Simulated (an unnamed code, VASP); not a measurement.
**TiCo2 in VASP and in the unnamed code**

Contents of INCAR:

```
SYSTEM = TiCo2
  ALGO = Normal
  EDIFF = 1E-7
  EDIFFG = -0.01
  ENCUT = 690
  GGA = PS
  GGA_COMPAT = .False.
  IBRION = 2
  ISIF = 3
  ISMEAR = 0
  LASPH = .True.
  LCHARG = .False.
  LREAL = .False.
  LWAVE = .False.
  NELM = 120
  NELMIN = 4
  NSW = 80
  PREC = Accurate
  SIGMA = 0.1
```

Contents of KPOINTS:

```
k-points
0
Gamma
  10 10 10
  0 0 0
```

File POSCAR:

```
TiCo2
1.0
    0.0000000000      3.3520000000      3.3520000000
    3.3520000000      0.0000000000      3.3520000000
    3.3520000000      3.3520000000      0.0000000000
Ti Co
2 4
Direct
    0.5000000000      0.5000000000      0.5000000000
    0.7500000000      0.7500000000      0.7500000000
    0.1250000000      0.1250000000      0.1250000000
    0.6250000000      0.1250000000      0.1250000000
    0.1250000000      0.1250000000      0.6250000000
    0.1250000000      0.6250000000      0.1250000000
```

Input for the unnamed code:

```yaml
crystal:
  lattice:
    - [0.0, 3.352, 3.352]
    - [3.352, 0.0, 3.352]
    - [3.352, 3.352, 0.0]
  atoms:
    - { symbol: Ti, position: [0.5, 0.5, 0.5] }
    - { symbol: Ti, position: [0.75, 0.75, 0.75] }
    - { symbol: Co, position: [0.125, 0.125, 0.125] }
    - { symbol: Co, position: [0.625, 0.125, 0.125] }
    - { symbol: Co, position: [0.125, 0.125, 0.625] }
    - { symbol: Co, position: [0.125, 0.625, 0.125] }
basis:
  ecutwfc: 420
kpoints:
  mp_grid: { grid: [10, 10, 10] }
hamiltonian:
  xc: pbesol
scf:
  occupations: { method: gaussian, width: 0.1 }
  lower_state_search: "off"
output:
  forces: true
  stress: true
  eigenvalues: true
relax:
  adjacent_minimum: "off"
  f_tol: 0.01
  max_steps: 60
  cell: { stress_tol: 0.05 }
```

Alike in both runs: task relaxation of cell and atoms; functional PBEsol; k mesh 10 × 10 × 10; occupations gaussian, width 0.1 eV; no spin polarisation.

```csv
,VASP,unnamed code
version,VASP 6.6.1,unnamed code
potentials or method,"VASP PAW PBE potentials, release 64 (Ti_sv, Co_sv)","scalar-relativistic, plane waves, PAW"
plane-wave cutoff (eV),690,420
valence electrons in the cell,92,92
```

VASP gave:

- gap on the k mesh at the Fermi level, each at its own relaxed structure (eV): none
- relaxed volume (Å³/atom): 11.70
- relaxed length of the cell vector where the two differ most in proportion (Å): 4.631

Task: Estimate the unnamed code's values.

Result: gap on the k mesh at the Fermi level, each at its own relaxed structure (eV): none; relaxed volume (Å³/atom): 11.73; relaxed length of the cell vector where the two differ most in proportion (Å): 4.634.

VASP's potentials were made for PBE, not for PBEsol. A gap of «none» marks a metal or a gap that the smearing closes.

How long it took:

|  | VASP | unnamed code |
| --- | --- | --- |
| wall time | not given | 111 s |
| run on | 1 core | 1 thread |
| processor | AMD EPYC 9R45 (Zen 5) | Intel Xeon at 2.5 GHz (Skylake/Cascade Lake) |
| launch command | `mpirun -np 1 vasp_std > vasp.out` | `dft run input.yaml --threads 1 --pin off --max-ram 2560MiB --backend cpu --events-out ev --progress --plain --runs-dir out` |

Each time is that of a single run on a host shared with other jobs, which can slow it. The unnamed code's time covers its whole relaxation, of 5 steps. The unnamed code was a development build. These times show the scale of the cost.
